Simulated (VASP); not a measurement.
Runs of VASP 6.6.1 on SiC. The structure is that of space group F-43m (No. 216), or close to it. The cells are those of the table. 

```tsv
task	cell	gap on the mesh (eV)	pressure (GPa)
single point	a = 2.702 Å, angles 60.0°, 2 atoms	0.88	(b)
relaxation of cell and atoms	relaxed to 75 GPa from a = 2.783 Å, angles 60.0°, 2 atoms	1.13	75.0
single point	a = 3.097 Å, angles 60.0°, 2 atoms	1.37	-0.2
single point	a = 2.639 Å, angles 60.0°, 2 atoms	0.78	(a)
```

Alike in all rows: level PBE; potentials or basis VASP PAW PBE potentials, release 64 (Si, C); no spin polarisation; k mesh 16 × 16 × 16; cutoff (eV) 600; smearing gaussian 0.02 eV.

Q: Fill in the values left out.

A: (a) 249.9; (b) 187.3.

Caveats: the cell stands under pressure (at least some runs); the cell is relaxed towards a set pressure, so the run minimises the enthalpy, not the energy (at least some runs); semilocal functionals underestimate gaps, and a narrow one can read as zero (at least some runs).

A k mesh can miss the band edges.

Wall times with 2 atoms in the input: PBE single point (3 runs), 18 to 38 s each; PBE cell relaxation, 68 s. They ran on one MPI rank of Intel Xeon 8481C. Launch command: `mpirun -np 1 vasp_std > vasp.out`. The times give a sense of scale, and aren't a controlled comparison. The hosts were shared with other jobs.
